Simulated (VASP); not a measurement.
# CoPtO2 (P-1) in VASP: single point with PBE

Aim: the single point of CoPtO2 with PBE.

Everything below comes from runs of VASP 6.6.1. Logs are shortened: lines on timing, memory, paths and dates and some standing lists are left out, and cuts for length are marked.

## (1) The cell of the first run

The typed cell holds 12 atoms: a = 2.855 Å, b = 2.855 Å, c = 17.915 Å, α = 91.72°, β = 86.57°, γ = 120.00°.

## (2) Single point, PBE (shear of c along a, cell held: +6.0 %, then relaxed in part)

Contents of INCAR:

```
SYSTEM = CoPtO2
PREC     = Accurate       ! precision mode
ENCUT    = 520            ! plane-wave cutoff, eV
EDIFF    = 1E-7           ! SCF threshold, eV
ISMEAR   = 0              ! smearing method
SIGMA    = 0.1            ! smearing width, eV
LREAL    = .False.        ! projectors in reciprocal space
LASPH    = .True.         ! aspherical terms in the spheres
NELM     = 60             ! most SCF steps
ALGO     = Normal         ! electronic algorithm
ISIF     = 2              ! what is computed and relaxed
LWAVE    = .False.        ! write WAVECAR
LCHARG   = .False.        ! write CHGCAR
GGA      = PE             ! functional
NBANDS   = 58             ! bands
```

Contents of KPOINTS:

```
Automatic mesh
0
Gamma
  12 12 2
  0 0 0
```

Contents of POSCAR:

```
CoPtO2
1.0
    2.8547899568      0.0000000000      0.0000000000
   -1.4273949784      2.4723206250      0.0000000000
    1.0729952404      0.0000000000     17.8832540069
Co Pt O
3 3 6
Direct
    0.6666666667      0.3333333333      0.8333333333
    0.3333333333      0.6666666667      0.1666666667
    0.0000000000      0.0000000000      0.5000000000
    0.0000000000      0.0000000000      0.0000000000
    0.6666666667      0.3333333333      0.3333333333
    0.3333333333      0.6666666667      0.6666666667
   -0.0139233891     -0.0001471018      0.8876874629
    0.3472567225      0.6668137685      0.7789792037
    0.6527432775      0.3331862315      0.2210207963
    0.0139233891      0.0001471018      0.1123125371
    0.3194099442      0.6665195649      0.5543541296
    0.6805900558      0.3334804351      0.4456458704
```

Potentials or basis: VASP PAW PBE potentials, release 64 (Co, Pt, O).

The run is started by

```sh
cat potpaw_PBE.64/Co/POTCAR potpaw_PBE.64/Pt/POTCAR potpaw_PBE.64/O/POTCAR > POTCAR
mpirun -np 1 vasp_std > vasp.out
```

OUTCAR:

```text
SYSTEM = CoPtO2
   PREC = Accurate
   ENCUT = 520
   EDIFF = 1E-7
   ISMEAR = 0
   LREAL = .False.
   LASPH = .True.
   NELM = 60
   ISIF = 2
   GGA = PE

 ion  position               nearest neighbor table
   1  0.667  0.333  0.833-   7 1.90   8 1.90   8 1.91   7 1.91   7 1.93   8 1.93
   2  0.333  0.667  0.167-  10 1.90   9 1.90   9 1.91  10 1.91  10 1.93   9 1.93
   3  0.000  0.000  0.500-  12 1.90  11 1.90  12 1.91  11 1.91  11 1.93  12 1.93
   4  0.000  0.000  0.000-   7 2.01  10 2.01
   5  0.667  0.333  0.333-   9 2.01  12 2.01
   6  0.333  0.667  0.667-   8 2.01  11 2.01
   7  0.986  1.000  0.888-   1 1.90   1 1.91   1 1.93   4 2.01
   8  0.347  0.667  0.779-   1 1.90   1 1.91   1 1.93   6 2.01
   9  0.653  0.333  0.221-   2 1.90   2 1.91   2 1.93   5 2.01
  10  0.014  0.000  0.112-   2 1.90   2 1.91   2 1.93   4 2.01
  11  0.319  0.667  0.554-   3 1.90   3 1.91   3 1.93   6 2.01
  12  0.681  0.333  0.446-   3 1.90   3 1.91   3 1.93   5 2.01

  LATTYP: Found a base centered monoclinic cell.
 ALAT       =     2.8547899568
 B/A-ratio  =     1.7320508075
 C/A-ratio  =     6.2755632521
 COS(beta)  =    -0.0598922907

  Lattice vectors:

 A1 = (  -1.4273949784,   2.4723206250,   0.0000000000)
 A2 = (  -1.4273949784,  -2.4723206250,   0.0000000000)
 A3 = (   1.0729952404,   0.0000000000,  17.8832540069)

Analysis of symmetry for initial positions (statically):
=====================================================================
 Subroutine PRICEL returns following result:

  LATTYP: Found a triclinic cell.
 ALAT       =     4.9446412509
 B/A-ratio  =     0.5773502691
 C/A-ratio  =     1.2694453099
 COS(alpha) =     0.0284903486
 COS(beta)  =     0.1806376695
 COS(gamma) =     0.8660254038

  Lattice vectors:

 A1 = (  -4.2821849358,   2.4723206255,   0.0000000036)
 A2 = (  -1.4273949784,   2.4723206250,   0.0000000000)
 A3 = (  -1.7850600590,  -0.8241068747,  -5.9610846666)

   3 primitive cells build up your supercell.

 Routine SETGRP: Setting up the symmetry group for a
 base centered monoclinic supercell.

 Subroutine GETGRP returns: Found  2 space group operations
 (whereof  2 operations were pure point group operations)
 out of a pool of  4 trial point group operations.

The static configuration has the point symmetry S_2 .

Analysis of symmetry for dynamics (positions and initial velocities):
=====================================================================
 Subroutine PRICEL returns following result:

  LATTYP: Found a triclinic cell.
 ALAT       =     4.9446412509
 B/A-ratio  =     0.5773502691
 C/A-ratio  =     1.2694453099
 COS(alpha) =     0.0284903486
 COS(beta)  =     0.1806376695
 COS(gamma) =     0.8660254038

  Lattice vectors:

 A1 = (  -4.2821849358,   2.4723206255,   0.0000000036)
 A2 = (  -1.4273949784,   2.4723206250,   0.0000000000)
 A3 = (  -1.7850600590,  -0.8241068747,  -5.9610846666)

   3 primitive cells build up your supercell.

 Routine SETGRP: Setting up the symmetry group for a
 base centered monoclinic supercell.

 Subroutine GETGRP returns: Found  2 space group operations
 (whereof  2 operations were pure point group operations)
 out of a pool of  4 trial point group operations.

The dynamic configuration has the point symmetry S_2 .

 Subroutine INISYM returns: Found  2 space group operations
 (whereof  2 operations are pure point group operations),
 and found     3 'primitive' translations

----------------------------------------------------------------------------------------

                                     Primitive cell

  volume of cell :      42.0731

  direct lattice vectors                    reciprocal lattice vectors
    -4.282184936  2.472320625  0.000000004    -0.350288468 -0.202239141  0.132853778
    -1.427394978  2.472320625  0.000000000     0.350288468  0.606717424 -0.188772013
    -1.785060059 -0.824106875 -5.961084667    -0.000000000 -0.000000000 -0.167754705

  length of vectors
     4.944641251  2.854789957  6.276951645     0.425737956  0.725563860  0.167754705

  position of ions in fractional coordinates (direct lattice)
     0.000000000  0.500000000  0.500000000
     0.000000000  0.000000000  0.000000000
     0.789298315  0.322867120  0.336937611
     0.210701685  0.677132879  0.663062388

  ion indices of the primitive-cell ions
   primitive index   ion index
                 1           1
                 2           4
                 3           9
                 4          12

----------------------------------------------------------------------------------------

 KPOINTS: Automatic mesh

Automatic generation of k-mesh.
 Grid dimensions read from file:
 generate k-points for:   12   12    2

 Generating k-lattice:

  Cartesian coordinates                     Fractional coordinates (reciprocal lattice)
     0.029190706  0.016853262 -0.001751442     0.083333333  0.000000000 -0.000000000
     0.000000000  0.033706524  0.000000000     0.000000000  0.083333333  0.000000000
     0.000000000  0.000000000  0.027959117     0.000000000  0.000000000  0.500000000

  Length of vectors
     0.033751997  0.033706524  0.027959117

  Shift w.r.t. Gamma in fractional coordinates (k-lattice)
     0.000000000  0.000000000  0.000000000

 Subroutine IBZKPT returns following result:
 ===========================================

 Found    148 irreducible k-points:

 Following reciprocal coordinates:
            Coordinates               Weight
  0.000000  0.000000  0.000000      1.000000
  0.083333  0.000000  0.000000      2.000000
 -0.083333  0.083333  0.000000      2.000000
  0.166667  0.000000  0.000000      2.000000
 -0.166667  0.166667 -0.000000      2.000000
  0.250000  0.000000  0.000000      2.000000
[... 16 lines left out ...]
  0.416667  0.083333  0.000000      2.000000
 -0.416667  0.500000 -0.000000      2.000000
 [... further k-points ...]
   k-points           NKPTS =    148   k-points in BZ     NKDIM =    148   number of bands    NBANDS=     58
   number of dos      NEDOS =    301   number of ions     NIONS =     12
   total plane-waves  NPLWV =  80640
   dimension x,y,z NGX =    24 NGY =   24 NGZ =  140
   dimension x,y,z NGXF=    48 NGYF=   48 NGZF=  280
   ions per type =               3   3   6
   NGX,Y,Z   is equivalent  to a cutoff of  13.98, 13.98, 12.99 a.u.
   NGXF,Y,Z  is equivalent  to a cutoff of  27.95, 27.95, 25.98 a.u.
 SYSTEM =  CoPtO2
   PREC   = accura    normal or accurate (medium, high low for compatibility)
   ISTART =      0    job   : 0-new  1-cont  2-samecut
   ICHARG =      2    charge: 1-file 2-atom 10-const
   ISPIN  =      1    spin polarized calculation?
   LNONCOLLINEAR =      F non collinear calculations
   LSORBIT =      F    spin-orbit coupling
   LASPH  =      T    aspherical Exc in radial PAW
   ENCUT  =  520.0 eV  38.22 Ry    6.18 a.u.   5.31  5.31 33.31*2*pi/ulx,y,z
   NELM   =     60;   NELMIN=  2; NELMDL= -5     # of ELM steps
   EDIFF  = 0.1E-06   stopping-criterion for ELM
   LREAL  =      F    real-space projection
   EDIFFG = 0.1E-05   stopping-criterion for IOM
   NSW    =      0    number of steps for IOM
   IBRION =     -1    ionic relax: 0-MD 1-quasi-New 2-CG
   NFREE  =      0    steps in history (QN), initial steepest desc. (CG)
   ISIF   =      2    stress and relaxation
   ISYM   =      2    0-nonsym 1-usesym 2-fastsym
   POTIM  = 0.5000    time-step for ionic-motion
   TEBEG  =    0.0;   TEEND  =   0.0 temperature during run
   PSTRESS=    0.0 pullay stress
   NELECT =      93.0000    total number of electrons
   NUPDOWN=      -1.0000    fix difference up-down
   EMIN   =  10.00;   EMAX   =-10.00  energy-range for DOS
   EFERMI =   0.00;   METHOD = LEGACY
   ISMEAR =     0;   SIGMA  =   0.10  broadening in eV -4-tet -1-fermi 0-gaus
   EFERMI_NEDOS =   21; number of points for ismear=-14 and -15
   IALGO  =     38    algorithm
   IMIX   =      4    mixing-type and parameters
     AMIX     =   0.40;   BMIX     =  1.00
     AMIX_MAG =   1.60;   BMIX_MAG =  1.00
  volume/ion in A,a.u.               =      10.52        70.98
  Fermi-wavevector in a.u.,A,eV,Ry     =   1.478634  2.794213 29.747208  2.186358
  Thomas-Fermi vector in A             =   2.592891
   LORBIT       =      0    0 simple, 1 ext, 2 COOP (PROOUT), +10 PAW based schemes
   GGA     = PE    functional components
   LHFCALC =     F    Hartree Fock is set to
   AEXX    =    0.0000 exact exchange contribution
   IVDW    =     0    specifies the selected vdW correction
   LEPSILON=     F    determine dielectric tensor
   LRPA    =     F    only Hartree local field effects (RPA)
 non-spin polarized calculation
 Gauss-broadening in eV      SIGMA  =   0.10
  energy-cutoff  :      520.00
  volume of cell :      126.22
 maximum number of plane-waves:      3426
 NGX is ok and might be reduce to    24
   NGX = 11   NGY = 11   NGZ = 67

 number of electron      93.0000013 magnetization

 Free energy of the ion-electron system (eV)
  ---------------------------------------------------
  ext. energy  EPLUGINS =         0.00000000
  ---------------------------------------------------
  free energy    TOTEN  =       -79.19888020 eV

  energy without entropy =      -79.17592151  energy(sigma->0) =      -79.18740086

 E-fermi :   8.3929     XC(G=0): -12.5392

 val. band max:        8.3863694449   @ k =   0.3333   0.0833   0.0000
 cond. band min:       8.3938849265   @ k =   0.4167  -0.3333   0.0000
 fundamental gap:      0.0075154816
 Fermi energy:         8.3929082817

 k-point     1 :       0.0000    0.0000    0.0000
  band No.  band energies     occupation
      1     -13.0039      2.00000
      2     -12.8467      2.00000
      3     -12.8466      2.00000
      4     -11.4222      2.00000
      5     -11.4222      2.00000
      6     -11.1679      2.00000
[... 1453 lines left out ...]
     57      11.8182      0.00000
     58      15.4706      0.00000

 [... further k-points ...]

------------------------ aborting loop because EDIFF is reached ----------------------------------------

  FORCE on cell =-STRESS in cart. coord.  units (eV):
  Direction    XX          YY          ZZ          XY          YZ          ZX
  --------------------------------------------------------------------------------------
  -------------------------------------------------------------------------------------
  Total       -0.1776223     -0.1227236      0.7414902      0.3224059     -0.0332312     -3.6864544
  in kB       -2.2546682     -1.5578058      9.4121866      4.0924939     -0.4218239    -46.7944071
  external PRESSURE =       1.8665709 kB  Pullay stress =       0.0000000 kB

 VOLUME and BASIS-vectors are now :
 -----------------------------------------------------------------------------
  energy-cutoff  :      520.00
  volume of cell :      126.22
      direct lattice vectors                 reciprocal lattice vectors
     2.854789957  0.000000000  0.000000000     0.350288468  0.202239141 -0.021017308
    -1.427394978  2.472320625  0.000000000     0.000000000  0.404478282  0.000000000
     1.072995240  0.000000000 17.883254007     0.000000000  0.000000000  0.055918235

 POSITION                                       TOTAL-FORCE (eV/Angst)
 -----------------------------------------------------------------------------------
      2.32156      0.82411     14.90271        -0.000000      0.000000     -0.000000
      0.17883      1.64821      2.98054        -0.000000      0.000000      0.000000
      0.53650      0.00000      8.94163        -0.000000      0.000000      0.000000
      0.00000      0.00000      0.00000        -0.000000      0.000000      0.000000
      1.78506      0.82411      5.96108        -0.000000      0.000000      0.000000
      0.71533      1.64821     11.92217        -0.000000      0.000000      0.000000
      2.34034      2.47196     15.87474        -0.002637     -0.001228      0.015880
      0.87538      1.64858     13.93068         0.002637      0.001228     -0.015880
      1.62501      0.82374      3.95257        -0.002637     -0.001228      0.015880
      0.16005      0.00036      2.00851         0.002637      0.001228     -0.015880
      0.55528      1.64785      9.91366        -0.002637     -0.001228      0.015880
      1.94511      0.82447      7.96960         0.002637      0.001228     -0.015880
 -----------------------------------------------------------------------------------
    total drift:                               -0.000000      0.000000      0.000000

  FREE ENERGIE OF THE ION-ELECTRON SYSTEM (eV)
  ---------------------------------------------------
  free  energy   TOTEN  =       -79.1988802026 eV

  energy  without entropy=      -79.1759215121  energy(sigma->0) =      -79.18740086
```

It took 19 min on 1 thread of AMD EPYC 9R45 (Zen 5), shared host; peak memory 0.86 GiB.

What came out:

| Property | Result |
| --- | --- |
| Free energy | -79.1989 eV |
| Pressure | 0.2 GPa |
| Largest force | 0.016 eV/Å |
| Band gap on the k mesh | zero (an odd number of electrons rules out a gap without spin polarisation) |

Forces in eV/Å, atoms in the order of the input:
```
Co   0.000  0.000  0.000
Co   0.000  0.000  0.000
Co   0.000  0.000  0.000
Pt   0.000  0.000  0.000
Pt   0.000  0.000  0.000
Pt   0.000  0.000  0.000
O   -0.003 -0.001  0.016
O    0.003  0.001 -0.016
O   -0.003 -0.001  0.016
O    0.003  0.001 -0.016
O   -0.003 -0.001  0.016
O    0.003  0.001 -0.016
```

Stress tensor (GPa, compression positive):
```
-0.23  0.41 -4.68
 0.41 -0.16 -0.04
-4.68 -0.04  0.94
```

Caveat: the cell differs from its parent crystal (shear of c along a, cell held: +6.0 %, then relaxed in part); spin-orbit coupling is left out, which moves the levels of the heavy elements; an odd number of electrons without spin polarisation forces a metal; a magnetic or distorted state may lie lower; the run has no spin polarisation; semilocal functionals often make such compounds metallic where correlation or magnetic order opens a gap, which also shifts bond lengths.
